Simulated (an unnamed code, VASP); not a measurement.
One calculation of PtSe2, two programs

Contents of INCAR:

```
PREC = Accurate ; ENCUT = 500
EDIFF = 1E-6 ; ISMEAR = -1
SIGMA = 0.02 ; LREAL = False
LASPH = True ; NELM = 120
ALGO = Normal ; ISIF = 2
LWAVE = False ; LCHARG = False
GGA = PE ; NBANDS = 18
GGA_COMPAT = False
```

KPOINTS

```
regular mesh
0
Gamma
  12 12 6
```

File POSCAR:

```
PtSe2
1.0
    3.7286503688      0.0000000000      0.0000000000
   -1.8643251844      3.2291059412      0.0000000000
    0.0000000000      0.0000000000      5.4354712733
Pt Se
1 2
Direct
    0.0000000000      0.0000000000      0.0000000000
    0.3333333333      0.6666666667      0.2396225533
    0.6666666667      0.3333333333      0.7603774467
```

Input for the unnamed code:

```yaml
crystal:
  lattice:
    - [3.7286503688, 0.0, 0.0]
    - [-1.8643251844, 3.2291059412, 0.0]
    - [0.0, 0.0, 5.4354712733]
  atoms:
    - { symbol: Pt, position: [0.0, 0.0, 0.0] }
    - { symbol: Se, position: [0.3333333333, 0.6666666667, 0.2396225533] }
    - { symbol: Se, position: [0.6666666667, 0.3333333333, 0.7603774467] }
kpoints:
  mp_grid: { grid: [12, 12, 6] }
  band_path:
    path:
      - [0.0, 0.0, 0.0]
      - [0.5, 0.0, 0.0]
      - [0.3333333333, 0.3333333333, 0.0]
      - [0.0, 0.0, 0.5]
      - [0.5, 0.0, 0.5]
      - [0.3333333333, 0.3333333333, 0.5]
      - [0.0, 0.25, 0.3333333333]
      - [0.0, 0.278646, 0.300781]
    npoints: 1
hamiltonian:
  xc: pbe
scf:
  occupations: { method: fermi_dirac, width: 0.02 }
  n_extra_bands: 4
output:
  forces: true
  stress: true
  eigenvalues: true
```

Change from the starting cell: uniaxial_z strain +3.0%.

Alike in both runs: task single point; functional PBE; k mesh 12 × 12 × 6; occupations fermi-dirac, width 0.02 eV; no spin polarisation.

|  | VASP | unnamed code |
| --- | --- | --- |
| version | VASP 6.6.1 | unnamed code |
| potentials or method | VASP PAW PBE potentials, release 64 (Pt, Se) | plane waves, PAW |
| plane-wave cutoff (eV) | 500 | 420 |
| valence electrons in the cell | 22 | 50 |

```tsv
	VASP	unnamed code	unnamed code less VASP
pressure (GPa)	3.0	3.0	+0.02
traceless stress, the component that is largest in VASP (GPa)	-0.95	-0.95	0.000
rms of the force components (eV/Å)	0.070	0.069	-0.0007
```

Atom by atom the forces differ by 0.001 eV/Å (rms over components). With one functional, cell and mesh, what is left measures potentials, basis and numerics. VASP's potentials hold 22 valence electrons a cell and the unnamed code's 50, so a difference there can come from the potentials and not from the codes.

Neither program's run includes spin-orbit coupling.

Time and hardware:

- unnamed code: 3.4 s of wall time on 2 threads of an AMD EPYC 7R13 (Zen 3), started by `dft run input.yaml --threads 2 --pin off --max-ram 29491MiB --backend cpu --events-out ev --progress --plain --runs-dir out`.

Each run was timed once on a host shared with other jobs, which can slow it. A run may also have computed things that aren't shown. The unnamed code was a development build. These times show the scale of the cost.
